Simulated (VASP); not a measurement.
A run of VASP 6.6.1:

Contents of INCAR:

```
SYSTEM = AlAg3
PREC = Accurate
ENCUT = 520
EDIFF = 1E-6
ISMEAR = -1
SIGMA = 0.05
LREAL = .False.
LASPH = .True.
NELM = 60
ALGO = Fast
ISIF = 2
LWAVE = .False.
LCHARG = .False.
GGA = PS
NBANDS = 26
```

The input KPOINTS:

```
Automatic mesh
0
Gamma
  10 10 3
  0 0 0
```

Contents of POSCAR:

```
AlAg3
1.0
    1.6767780000     -2.3227070000      0.0000000000
    1.6767780000      2.3227070000      0.0000000000
    0.0000000000      0.0000000000      8.9823260000
Ag Al
3 1
Direct
    0.5068230000      0.4975080000      0.2380750000
   -0.0072100000     -0.0029590000      0.5014120000
    0.4971490000      0.5060430000      0.7660940000
   -0.0106600000      0.0034770000      0.0017360000
```

Potentials or basis: VASP PAW PBE potentials, release 64 (Ag, Al).

Command:

```bash
$ cat potpaw_PBE.64/Ag/POTCAR potpaw_PBE.64/Al/POTCAR > POTCAR
$ mpirun -np 1 vasp_std > vasp.out
```

Hardware: 1 thread of Intel(R) Xeon(R) Platinum 8259CL CPU @ 2.50GHz (Skylake/Cascade Lake) (shared host).

How long does it take, and how much memory?

Run time: 5.5 min on 1 thread of Intel(R) Xeon(R) Platinum 8259CL CPU @ 2.50GHz (Skylake/Cascade Lake), with other jobs on the host, peak memory 0.36 GiB. Counts: scf iterations 15, k points 152.
